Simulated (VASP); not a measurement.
Crystal: Sb.

```
Sb
1.0
    -1.57654    1.57654    2.71194
     1.57654   -1.57654    2.71194
     1.57654    1.57654   -2.71194
Sb
1
Direct
  0.00000 0.00000 0.00000
```

```yaml
Program: VASP 6.6.1
Task: relaxation of cell and atoms
Functional: PBE-based screened hybrid with 25 % exact exchange
Potentials_or_basis: VASP PAW PBE potentials, release 64 (Sb)
Cutoff: 600 eV
k_mesh: 6 × 6 × 6
Occupations: fermi-dirac, width 0.05 eV
Spin: no spin polarisation
```

At the start: pressure -1.3 GPa; volume 26.96 Å³/atom.

Task: How do energy, volume and symmetry change on relaxing?

Result: Over 5 steps the energy falls by 6.4 meV/atom and the volume is 26.34 Å³/atom (-2.3 %); space group I4/mmm (No. 139, to 0.1 Å) before and after.

Step by step:
```csv
step,energy change (eV),largest force (eV/Å),pressure (GPa),volume (Å³)
1,0.0000,0.0000,-1.35,26.96
2,-0.0057,0.0000,0.76,26.08
3,-0.0059,0.0000,0.43,26.23
4,-0.0063,0.0000,-0.13,26.39
5,-0.0064,0.0000,0.01,26.34
```

Final structure:
```
Sb
1.0
    -1.57741    1.57741    2.64650
     1.57741   -1.57741    2.64650
     1.57741    1.57741   -2.64650
Sb
1
Direct
  0.00000 0.00000 0.00000
```

Caveat: the k points lie up to 0.39 Å⁻¹ apart in the final cell, too coarse for converged energies and pressures of a metal; the PAW data sets were made with another functional, which shifts forces and pressure a little; an odd number of electrons without spin polarisation forces a metal; a magnetic or distorted state may lie lower.

Timing: the VASP run behind this took 29 min of wall time on one MPI rank of Intel Xeon 6975P-C (Granite Rapids). Command: `mpirun -np 1 vasp_std > vasp.out`. The host was shared with other jobs, which can slow a run.
